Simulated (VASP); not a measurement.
Crystal: Al3Ga13N16.

```
Ga Al N
1.0
     8.95049    0.00000    0.00000
     0.00000    8.95049    0.00000
     0.00000    0.00000    8.95049
Ga Al N
26 6 32
Direct
  0.99564 0.00119 0.99932
  0.99677 0.50434 0.99991
  0.99906 0.49984 0.49472
  0.49837 0.99918 0.00060
  0.50182 0.00020 0.49849
  0.50121 0.49698 0.50006
  0.24933 0.25254 0.99830
  0.25153 0.24836 0.49991
  0.24807 0.75274 0.00022
  0.24609 0.74921 0.50187
  0.74979 0.24802 0.00063
  0.74653 0.24920 0.49869
  0.75392 0.75134 0.99708
  0.74881 0.75270 0.49189
  0.24928 0.99930 0.24919
  0.24819 0.99572 0.74789
  0.25187 0.50059 0.24753
  0.25074 0.50170 0.74852
  0.75320 0.99899 0.24782
  0.74716 0.00008 0.75267
  0.75573 0.49809 0.25335
  0.99875 0.25113 0.25062
  0.99705 0.25060 0.74617
  0.00250 0.75172 0.24720
  0.49896 0.25392 0.24865
  0.50145 0.74486 0.25023
  0.00128 0.99808 0.49849
  0.50145 0.50018 0.99860
  0.74589 0.50053 0.75034
  0.99637 0.75301 0.74938
  0.49850 0.24892 0.74947
  0.49883 0.74817 0.74858
  0.12824 0.12279 0.12342
  0.12610 0.12559 0.62405
  0.12529 0.62479 0.12742
  0.12300 0.62109 0.62126
  0.62496 0.12640 0.12487
  0.62185 0.12528 0.62650
  0.62630 0.62394 0.12339
  0.62185 0.62489 0.62729
  0.37589 0.37481 0.12845
  0.37825 0.37502 0.62836
  0.37616 0.87080 0.12659
  0.37712 0.87323 0.62211
  0.87779 0.37330 0.13060
  0.87767 0.37605 0.62450
  0.87058 0.87496 0.13048
  0.87103 0.87642 0.62107
  0.37712 0.12366 0.37296
  0.37467 0.12472 0.87294
  0.37791 0.62474 0.37463
  0.37398 0.62606 0.87144
  0.87841 0.12805 0.37192
  0.87552 0.12460 0.86938
  0.87045 0.62152 0.38279
  0.87492 0.62614 0.87388
  0.12725 0.37283 0.37041
  0.12054 0.37571 0.88233
  0.12553 0.87675 0.37551
  0.12720 0.87365 0.87216
  0.62351 0.37480 0.37709
  0.62304 0.37418 0.87809
  0.62581 0.87549 0.37436
  0.62385 0.88151 0.87267
```

```yaml
Program: VASP 6.6.1
Task: relaxation of volume and atoms at fixed shape
Functional: PBEsol
Potentials_or_basis: VASP PAW PBE potentials, release 64 (Ga_d, Al, N)
Cutoff: 600 eV
k_mesh: 1 × 1 × 1, shifted
Occupations: fermi-dirac, width 0.05 eV
Spin: no spin polarisation
```

At the start: pressure 0.3 GPa; volume 11.20 Å³/atom.

**Question.** Where does the relaxation end?

**Answer.** Over 14 steps the energy falls by 20.5 meV/atom and the volume is 11.18 Å³/atom (-0.2 %); space group P1 (No. 1, to 0.1 Å) before and after.

The path:
| step | energy change (eV) | largest force (eV/Å) | pressure (GPa) | volume (Å³) |
| --- | --- | --- | --- | --- |
| 1 | 0.0000 | 1.8467 | 0.25 | 717.04 |
| 2 | -1.0340 | 1.0521 | -0.72 | 718.86 |
| 3 | -1.1035 | 0.6355 | -0.65 | 718.49 |
| 4 | -1.2464 | 0.3306 | 0.44 | 714.17 |
| 5 | -1.2482 | 0.3166 | 0.33 | 714.60 |
| 6 | -1.2932 | 0.1305 | -0.04 | 715.92 |
| 7 | -1.2947 | 0.1423 | -0.12 | 716.21 |
| 8 | -1.3053 | 0.0818 | 0.02 | 715.64 |
| 9 | -1.3057 | 0.0944 | 0.07 | 715.50 |
| 10 | -1.3098 | 0.0486 | -0.01 | 715.79 |
| 11 | -1.3102 | 0.0589 | -0.05 | 715.91 |
| 12 | -1.3120 | 0.0328 | 0.01 | 715.68 |
| 13 | -1.3120 | 0.0354 | 0.02 | 715.65 |
| 14 | -1.3129 | 0.0236 | 0.00 | 715.73 |

Final structure:
```yaml
crystal:
  lattice:
    - [8.94506, 0.00000, 0.00000]
    - [0.00000, 8.94506, 0.00000]
    - [0.00000, 0.00000, 8.94506]
  atoms:
    - { symbol: Ga, position: [0.99986, 0.99905, 0.99818] }
    - { symbol: Ga, position: [0.99887, 0.50093, 0.99763] }
    - { symbol: Ga, position: [0.99918, 0.50047, 0.50136] }
    - { symbol: Ga, position: [0.49987, 0.99984, 0.99768] }
    - { symbol: Ga, position: [0.49996, 0.99970, 0.50137] }
    - { symbol: Ga, position: [0.50051, 0.50017, 0.50222] }
    - { symbol: Ga, position: [0.25118, 0.25055, 0.99841] }
    - { symbol: Ga, position: [0.24990, 0.24951, 0.50088] }
    - { symbol: Ga, position: [0.25061, 0.74918, 0.99757] }
    - { symbol: Ga, position: [0.24922, 0.75043, 0.50130] }
    - { symbol: Ga, position: [0.74833, 0.25146, 0.99757] }
    - { symbol: Ga, position: [0.74972, 0.24992, 0.50128] }
    - { symbol: Ga, position: [0.74900, 0.74851, 0.99699] }
    - { symbol: Ga, position: [0.75029, 0.74972, 0.50226] }
    - { symbol: Ga, position: [0.24929, 0.99960, 0.25017] }
    - { symbol: Ga, position: [0.24988, 0.99922, 0.74895] }
    - { symbol: Ga, position: [0.25058, 0.49997, 0.24884] }
    - { symbol: Ga, position: [0.25120, 0.50085, 0.75005] }
    - { symbol: Ga, position: [0.75032, 0.99993, 0.25010] }
    - { symbol: Ga, position: [0.74961, 0.99902, 0.74881] }
    - { symbol: Ga, position: [0.74904, 0.50018, 0.24888] }
    - { symbol: Ga, position: [0.99955, 0.24937, 0.25015] }
    - { symbol: Ga, position: [0.99908, 0.25017, 0.74874] }
    - { symbol: Ga, position: [0.99966, 0.75049, 0.25015] }
    - { symbol: Ga, position: [0.49968, 0.25080, 0.24884] }
    - { symbol: Ga, position: [0.50013, 0.74896, 0.24895] }
    - { symbol: Al, position: [0.99946, 0.99919, 0.50085] }
    - { symbol: Al, position: [0.50056, 0.49998, 0.99690] }
    - { symbol: Al, position: [0.74832, 0.50062, 0.75023] }
    - { symbol: Al, position: [0.99891, 0.74979, 0.74907] }
    - { symbol: Al, position: [0.50059, 0.25123, 0.75028] }
    - { symbol: Al, position: [0.50036, 0.74862, 0.74999] }
    - { symbol: N, position: [0.12535, 0.12490, 0.12341] }
    - { symbol: N, position: [0.12177, 0.12212, 0.62210] }
    - { symbol: N, position: [0.12458, 0.62535, 0.12400] }
    - { symbol: N, position: [0.12248, 0.62743, 0.62826] }
    - { symbol: N, position: [0.62507, 0.12494, 0.12389] }
    - { symbol: N, position: [0.62195, 0.12779, 0.62814] }
    - { symbol: N, position: [0.62203, 0.62163, 0.12069] }
    - { symbol: N, position: [0.62507, 0.62535, 0.63092] }
    - { symbol: N, position: [0.37827, 0.37850, 0.12065] }
    - { symbol: N, position: [0.37718, 0.37202, 0.62784] }
    - { symbol: N, position: [0.37452, 0.87502, 0.12404] }
    - { symbol: N, position: [0.37825, 0.87126, 0.62806] }
    - { symbol: N, position: [0.87461, 0.37496, 0.12397] }
    - { symbol: N, position: [0.87107, 0.37839, 0.62812] }
    - { symbol: N, position: [0.87385, 0.87410, 0.12343] }
    - { symbol: N, position: [0.88051, 0.87510, 0.62508] }
    - { symbol: N, position: [0.37523, 0.12490, 0.37484] }
    - { symbol: N, position: [0.37752, 0.12773, 0.87076] }
    - { symbol: N, position: [0.37471, 0.62487, 0.37588] }
    - { symbol: N, position: [0.38101, 0.62503, 0.87415] }
    - { symbol: N, position: [0.87729, 0.12211, 0.37869] }
    - { symbol: N, position: [0.87406, 0.12494, 0.87424] }
    - { symbol: N, position: [0.87410, 0.62487, 0.37477] }
    - { symbol: N, position: [0.87449, 0.62489, 0.86775] }
    - { symbol: N, position: [0.12508, 0.37545, 0.37535] }
    - { symbol: N, position: [0.12497, 0.37510, 0.87390] }
    - { symbol: N, position: [0.12203, 0.87771, 0.37805] }
    - { symbol: N, position: [0.12220, 0.87144, 0.87117] }
    - { symbol: N, position: [0.62492, 0.37510, 0.37527] }
    - { symbol: N, position: [0.62192, 0.37841, 0.87094] }
    - { symbol: N, position: [0.62510, 0.87426, 0.37542] }
    - { symbol: N, position: [0.62201, 0.87215, 0.87095] }
```

Caveat: the PAW data sets were made with another functional, which shifts forces and pressure a little.

Cost: the PBEsol cell relaxation behind this (64 atoms in its input) needed 46 min of wall time on one NVIDIA H100 GPU, with one MPI rank of AMD EPYC 7R13 (Zen 3). Command: `mpirun -np 1 vasp_std > vasp.out`. The host and GPU were shared with other jobs.
